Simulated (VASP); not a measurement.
The system is Ge.

```
CELL_PARAMETERS angstrom
0.00000 2.82900 2.82900
2.82900 0.00000 2.82900
2.82900 2.82900 0.00000
ATOMIC_POSITIONS crystal
Ge 0.00000 0.00000 0.00000
Ge 0.25000 0.25000 0.25000
```

```yaml
Program: VASP 6.6.1
Task: relaxation of cell and atoms
Functional: PBE
Potentials_or_basis: VASP PAW PBE potentials, release 64 (Ge_d)
Cutoff: 500 eV
k_mesh: 14 × 14 × 14
Occupations: gaussian, width 0.1 eV
Spin: no spin polarisation
```

At the start: pressure 3.5 GPa; volume 22.64 Å³/atom.

Q: How do energy, volume and symmetry change on relaxing?

A: Over 3 steps the energy falls by 12.5 meV/atom and the volume is 23.84 Å³/atom (+5.3 %); space group Fd-3m (No. 227, to 0.1 Å) before and after.

Step by step:
| step | energy change (eV) | largest force (eV/Å) | pressure (GPa) | volume (Å³) |
| --- | --- | --- | --- | --- |
| 1 | 0.0000 | 0.0000 | 3.48 | 45.28 |
| 2 | -0.0219 | 0.0000 | -1.12 | 48.58 |
| 3 | -0.0250 | 0.0000 | -0.01 | 47.68 |

Final structure:
```yaml
crystal:
  lattice:
    - [0.00000, 2.87802, 2.87802]
    - [2.87802, 0.00000, 2.87802]
    - [2.87802, 2.87802, 0.00000]
  atoms:
    - { symbol: Ge, position: [0.00000, 0.00000, 0.00000] }
    - { symbol: Ge, position: [0.25000, 0.25000, 0.25000] }
```

Timing: the PBE cell relaxation behind this (2 atoms in its input) needed 4.1 min on one MPI rank of Intel Xeon (Emerald Rapids). The command was `mpirun -np 1 vasp_std > vasp.out`. The host was shared with other jobs, which can slow a run.
